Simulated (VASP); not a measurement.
A run of VASP 6.6.1 is set up as follows.

Contents of POSCAR:

```
C
1.0
    0.0000000000      1.7834400000      1.7834400000
    1.7834400000      0.0000000000      1.7834400000
    1.7834400000      1.7834400000      0.0000000000
C
2
Direct
    0.5000000000      0.5000000000      0.5000000000
    0.7500000000      0.7500000000      0.7500000000
```

The input INCAR.step1:

```
SYSTEM = C
ALGO     = Normal         ! electronic algorithm
EDIFF    = 1E-5           ! SCF threshold, eV
ENCUT    = 660            ! plane-wave cutoff, eV
GGA      = PE             ! functional
GGA_COMPAT= .FALSE.      
ISMEAR   = 0              ! smearing method
LASPH    = .TRUE.         ! aspherical terms in the spheres
LCHARG   = .FALSE.        ! write CHGCAR
LREAL    = .FALSE.        ! projectors in reciprocal space
LWAVE    = .TRUE.         ! write WAVECAR
NBANDS   = 11             ! bands
NELM     = 120            ! most SCF steps
PREC     = Accurate       ! precision mode
SIGMA    = 0.01           ! smearing width, eV
```

Contents of INCAR.step2:

```
SYSTEM = C
ALGO     = Normal         ! electronic algorithm
EDIFF    = 1E-6           ! SCF threshold, eV
ENCUT    = 660            ! plane-wave cutoff, eV
GGA_COMPAT= .FALSE.      
ISIF     = 2              ! what is computed and relaxed
ISMEAR   = 0              ! smearing method
ISTART   = 1            
LASPH    = .TRUE.         ! aspherical terms in the spheres
LCHARG   = .FALSE.        ! write CHGCAR
LMIXTAU  = .TRUE.       
LREAL    = .FALSE.        ! projectors in reciprocal space
LWAVE    = .FALSE.        ! write WAVECAR
METAGGA  = R2SCAN         ! meta-GGA
NBANDS   = 11             ! bands
NELM     = 120            ! most SCF steps
PREC     = Accurate       ! precision mode
SIGMA    = 0.01           ! smearing width, eV
```

Contents of KPOINTS:

```
k-points
0
G
  12 12 12
  0 0 0
```

Potentials or basis: VASP PAW PBE potentials, release 64 (C).

Command:

```bash
$ cat potpaw_PBE.64/C/POTCAR > POTCAR
$ cp INCAR.step1 INCAR
$ mpirun -np 1 vasp_std > vasp.out
$ cp INCAR.step2 INCAR
$ mpirun -np 1 vasp_std > vasp.out
```

Task: What does it give for the pressure?

Result: -2.4 GPa.

Task: What does it give for the band gap on the k mesh?

Result: 4.34 eV (least direct gap 5.84 eV).

Caveat: the PAW data sets were made with another functional, which shifts forces and pressure a little. r2SCAN opens gaps a little over a GGA but as a rule still falls short of measured ones.

Cost: the r2SCAN single point behind this (2 atoms in its input) took 26 s of wall time on one MPI rank of Intel Xeon (Emerald Rapids). The host was shared, so the time is rough.
